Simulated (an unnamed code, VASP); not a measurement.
Two plane-wave programs on Fe

INCAR

```
SYSTEM = Fe
PREC = Accurate
ENCUT = 520
EDIFF = 1E-6
ISMEAR = -1
SIGMA = 0.1
LREAL = .False.
LASPH = .True.
NELM = 80
ALGO = Normal
ISIF = 2
LWAVE = .False.
LCHARG = .False.
NBANDS = 10
```

Contents of KPOINTS:

```
Automatic mesh
0
Gamma
  18 18 18
  0 0 0
```

The input POSCAR:

```
Fe
1.0
    0.0000000000      1.6646835288      1.6646835288
    1.6646835288      0.0000000000      1.6646835288
    1.6646835288      1.6646835288      0.0000000000
Fe
1
Direct
    0.0000000000      0.0000000000      0.0000000000
```

Input for the unnamed code:

```yaml
crystal:
  lattice:
    - [0.0, 1.6646835288, 1.6646835288]
    - [1.6646835288, 0.0, 1.6646835288]
    - [1.6646835288, 1.6646835288, 0.0]
  atoms:
    - { symbol: Fe, position: [0.0, 0.0, 0.0] }
hamiltonian:
  xc: lda
  pseudopotentials:
    kind: paw
    paw:
      Fe: "pseudopotentials/Fe.paw"
basis:
  ecutwfc: 420
  fft_grid_basis: typed
kpoints:
  mp_grid: { grid: [18, 18, 18], shift: [0, 0, 0] }
magnetization:
  spin_polarized: false
scf:
  occupations: { method: fermi_dirac, width: 0.1 }
  lower_state_search: "off"
output:
  stress: true
```

Alike in both runs: task single point; functional LDA; k mesh 18 × 18 × 18; occupations fermi-dirac, width 0.1 eV; no spin polarisation.

|  | VASP | unnamed code |
| --- | --- | --- |
| version | VASP 6.6.1 | unnamed code |
| potentials or method | VASP PAW LDA potentials, release 64 (Fe), cutoff 520 eV | plane waves (420 eV) with PAW, scalar-relativistic |
| valence electrons in the cell | 8 | 16 |

|  | VASP | unnamed code | unnamed code less VASP |
| --- | --- | --- | --- |
| pressure (GPa) | 15.1 | 15.4 | +0.33 |

LDA's correlation is that of Perdew and Zunger in VASP and of Perdew and Wang (1992) in the unnamed code. VASP's potentials hold 8 valence electrons a cell and the unnamed code's 16, so a difference there can come from the potentials and not from the codes.

Time and hardware:

|  | unnamed code | VASP |
| --- | --- | --- |
| wall time | 0.76 s | not given |
| run on | 2 threads | 1 core |
| processor | Arm Neoverse V2 | AMD EPYC 7R13 |
| launch command | not recorded | `mpirun -np 1 vasp_std > vasp.out` |

Each run was timed once on a host shared with other jobs, which can slow it. A time includes anything else that the run computed. The unnamed code was a development build.
